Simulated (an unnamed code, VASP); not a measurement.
# Two plane-wave programs on Na

```xyz
6
Lattice="6.3424 3.6618 1.6593 -6.3424 3.6618 1.6593 0.0000 -7.3236 1.6593" Properties=species:S:1:pos:R:3 pbc="T T T"
Na    1.4810    1.6203    1.9613
Na   -2.1437    0.4724    1.9613
Na    0.6628   -2.0927    1.9613
Na   -1.4810   -1.6203    3.0167
Na    2.1437   -0.4724    3.0167
Na   -0.6628    2.0927    3.0167
```

Alike in both runs: task single point; functional PBE; k mesh 6 × 6 × 6; occupations gaussian, width 0.1 eV; no spin polarisation.

|  | VASP | unnamed code |
| --- | --- | --- |
| version | VASP 6.6.1 | unnamed code |
| potentials or method | VASP PAW PBE potentials, release 64 (Na_pv) | scalar-relativistic, plane waves, PAW |
| plane-wave cutoff (eV) | 520 | 420 |
| valence electrons in the cell | 42 | 54 |

```csv
,VASP,unnamed code,unnamed code less VASP
gap on the k mesh at the Fermi level (eV),none,none,-
pressure (GPa),2.7,2.7,-0.01
"traceless stress, the component that is largest in VASP (GPa)",-2.11,-2.10,+0.009
rms of the force components (eV/Å),1.016,1.014,-0.0027
```

Atom by atom the forces differ by 0.003 eV/Å (rms over components). A gap of «none» marks a metal or a gap that the smearing closes. VASP's potentials hold 42 valence electrons a cell and the unnamed code's 54, so a difference there can come from the potentials and not from the codes.
